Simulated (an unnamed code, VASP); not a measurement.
# Two plane-wave programs on Ta

INCAR

```
PREC = Accurate
ENCUT = 520
EDIFF = 1E-7
ISMEAR = 0
SIGMA = 0.15
LREAL = F
LASPH = T
NELM = 80
ALGO = Fast
ISIF = 2
LWAVE = F
LCHARG = T
GGA = PS
LELF = T
LVHAR = T
NBANDS = 18
```

The input KPOINTS:

```
regular mesh
0
Gamma
  24 24 12
```

POSCAR

```
Ta
1.0
    2.8669354486      0.0215020159      0.0000000000
   -1.4148464323      2.4720879216      0.0000000000
    0.0000000000      0.0000000000      5.0914149207
Ta
2
Direct
    0.6666666667      0.3333333333      0.7500000000
    0.3333333333      0.6666666667      0.2500000000
```

Input for the unnamed code:

```yaml
crystal:
  lattice:
    - [2.8669354486, 0.0215020159, 0.0]
    - [-1.4148464323, 2.4720879216, 0.0]
    - [0.0, 0.0, 5.0914149207]
  atoms:
    - { symbol: Ta, position: [0.6666666667, 0.3333333333, 0.75] }
    - { symbol: Ta, position: [0.3333333333, 0.6666666667, 0.25] }
basis:
  ecutwfc: 420
kpoints:
  mp_grid: { grid: [24, 24, 12] }
hamiltonian:
  xc: pbesol
scf:
  occupations: { method: gaussian, width: 0.15 }
output:
  forces: true
  stress: true
  eigenvalues: true
```

Change from the starting cell: strain +0.0150 x Voigt [0, 0, 0, 0, 0, 1], atoms carried along.

Alike in both runs: task single point; functional PBEsol; k mesh 24 × 24 × 12; occupations gaussian, width 0.15 eV; no spin polarisation.

|  | VASP | unnamed code |
| --- | --- | --- |
| version | VASP 6.6.1 | unnamed code |
| potentials or method | VASP PAW PBE potentials, release 64 (Ta_pv) | scalar-relativistic, plane waves, PAW |
| plane-wave cutoff (eV) | 520 | 420 |
| valence electrons in the cell | 22 | 26 |

```tsv
	VASP	unnamed code	unnamed code less VASP
gap on the k mesh at the Fermi level (eV)	none	none	-
pressure (GPa)	0.1	0.0	-0.14
traceless stress, the component that is largest in VASP (GPa)	-0.52	-0.51	+0.005
rms of the force components (eV/Å)	0.043	0.043	+0.0001
```

VASP's potentials were made for PBE, not for PBEsol. Atom by atom the forces differ by 0.000 eV/Å (rms over components). A gap of «none» marks a metal or a gap that the smearing closes. The functional is the same, so the differences come from potentials, cutoffs and numerics. VASP's potentials hold 22 valence electrons a cell and the unnamed code's 26, so a difference there can come from the potentials and not from the codes.

Spin-orbit coupling is off throughout.

Cost of the runs:

- unnamed code: 55 s of wall time on 1 thread of an Arm Neoverse V1, started by `dft run input.yaml --threads 1 --pin off --max-ram 2560MiB --backend cpu --events-out ev --progress --plain --runs-dir out`.

Each time is that of a single run on a host shared with other jobs, which can slow it. A time includes anything else that the run computed. The unnamed code was a development build. These times show the scale of the cost.
